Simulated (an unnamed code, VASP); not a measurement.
## WSe2 in VASP and in the unnamed code

```
W Se
1.0
     3.32068    0.00000    0.00000
    -1.66034    2.87579    0.00000
     0.00000    0.00000   38.77011
W Se
4 8
Direct
  0.66667 0.33333 0.90171
  0.66667 0.33333 0.29464
  0.33333 0.66667 0.70536
  0.33333 0.66667 0.09829
  0.32025 0.66013 0.94415
  0.32025 0.66013 0.33707
  0.65358 0.32679 0.74780
  0.65358 0.32679 0.14073
  0.32025 0.66013 0.85757
  0.32025 0.66013 0.25050
  0.65358 0.32679 0.66123
  0.65358 0.32679 0.05415
```

Change from the starting cell: all Se atoms moved +0.050 Å, as atom 5 towards its neighbour atom 1 (W) at 2.548 Å.

Alike in both runs: task single point; functional PBE; k mesh 12 × 12 × 1; occupations gaussian, width 0.05 eV; no spin polarisation.

```csv
,VASP,unnamed code
version,VASP 6.6.1,unnamed code
potentials or method,"VASP PAW PBE potentials, release 64 (W_sv, Se)","scalar-relativistic, plane waves, PAW"
plane-wave cutoff (eV),520,420
valence electrons in the cell,104,184
```

```csv
,VASP,unnamed code,unnamed code less VASP
gap on the k mesh at the Fermi level (eV),1.46,1.46,+0.004
least direct gap on the mesh (eV),1.46,1.46,+0.004
rms of the force components (eV/Å),0.468,0.464,-0.0035
```

Atom by atom the forces differ by 0.021 eV/Å (rms over components). VASP's potentials hold 104 valence electrons a cell and the unnamed code's 184, so a difference there can come from the potentials and not from the codes.

Spin-orbit coupling is off throughout.

How long it took:

- unnamed code: 68 s of wall time on 4 threads of an Intel Xeon at 2.5 GHz (Skylake/Cascade Lake), started by `dft run input.yaml --threads 4 --pin off --max-ram 9216MiB --backend cpu --events-out ev --progress --plain --runs-dir out`.

Each time is that of a single run on a shared host, so it is rough. A time includes anything else that the run computed. The unnamed code was a development build. These times show the scale of the cost.
